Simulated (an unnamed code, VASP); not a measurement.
**Zn2Ga2O3 in VASP and in the unnamed code**

Contents of INCAR:

```
SYSTEM = Zn2Ga2O3
PREC = Accurate ; ENCUT = 600
EDIFF = 1E-6 ; ISMEAR = 0
SIGMA = 0.15 ; LREAL = .FALSE.
LASPH = .TRUE. ; NELM = 80
ALGO = Normal ; ISIF = 3
LWAVE = .FALSE. ; LCHARG = .FALSE.
GGA = PE ; IBRION = 2
NSW = 36 ; EDIFFG = -0.08
```

The input KPOINTS:

```
regular mesh
0
G
  4 4 1
  0 0 0
```

The input POSCAR:

```
Zn2Ga2O3
1.0
    3.2200000000      0.0000000000      0.0000000000
   -1.6100000000      2.7886018000      0.0000000000
    0.0000000000      0.0000000000     11.0000000000
Zn Ga O
2 2 3
Direct
    0.3333333300      0.6666666700      0.1000000000
    0.6666666700      0.3333333300      0.9000000000
    0.0000000000      0.0000000000      0.6950000000
    0.0000000000      0.0000000000      0.3050000000
    0.6666666700      0.3333333300      0.1850000000
    0.3333333300      0.6666666700      0.8150000000
    0.0000000000      0.0000000000      0.0000000000
```

Input for the unnamed code:

```yaml
crystal:
  lattice:
    - [3.22, 0.0, 0.0]
    - [-1.61, 2.7886018, 0.0]
    - [0.0, 0.0, 11.0]
  atoms:
    - { symbol: Zn, position: [0.33333333, 0.66666667, 0.1] }
    - { symbol: Zn, position: [0.66666667, 0.33333333, 0.9] }
    - { symbol: Ga, position: [0.0, 0.0, 0.695] }
    - { symbol: Ga, position: [0.0, 0.0, 0.305] }
    - { symbol: O, position: [0.66666667, 0.33333333, 0.185] }
    - { symbol: O, position: [0.33333333, 0.66666667, 0.815] }
    - { symbol: O, position: [0.0, 0.0, 0.0] }
basis:
  ecutwfc: 420
kpoints:
  mp_grid: { grid: [4, 4, 1] }
hamiltonian:
  xc: pbe
scf:
  occupations: { method: gaussian, width: 0.15 }
  lower_state_search: "off"
output:
  forces: true
  stress: true
  eigenvalues: true
relax:
  adjacent_minimum: "off"
  f_tol: 0.08
  max_steps: 16
  cell: { stress_tol: 0.8 }
```

Alike in both runs: task relaxation of cell and atoms; functional PBE; k mesh 4 × 4 × 1; occupations gaussian, width 0.15 eV; no spin polarisation.

|  | VASP | unnamed code |
| --- | --- | --- |
| version | VASP 6.6.1 | unnamed code |
| potentials or method | VASP PAW PBE potentials, release 64 (Zn, Ga_d, O) | scalar-relativistic, plane waves, PAW |
| plane-wave cutoff (eV) | 600 | 420 |
| valence electrons in the cell | 68 | 68 |

|  | VASP | unnamed code | unnamed code less VASP |
| --- | --- | --- | --- |
| gap on the k mesh at the Fermi level, each at its own relaxed structure (eV) | 1.11 | 0.84 | -0.267 |
| relaxed volume (Å³/atom) | 14.69 | 13.81 | -0.880 |
| relaxed length of the cell vector where the two differ most in proportion (Å) | 12.690 | 11.939 | -0.7507 |

One of these differences is far larger than is usual between the two programs; its cause wasn't traced.

The k mesh is coarse, so the values compare programs but aren't converged.

Run times:

- unnamed code: 12 s of wall time on 1 thread of an Intel Xeon at 2.7 GHz, started by `dft run input.yaml --threads 1 --pin off --max-ram 2560MiB --backend cpu --events-out ev --progress --plain --runs-dir out`.

Each run was timed once on a shared host, so it is rough. The unnamed code's time covers its whole relaxation, of 6 steps. The unnamed code was a development build. These times show the scale of the cost.
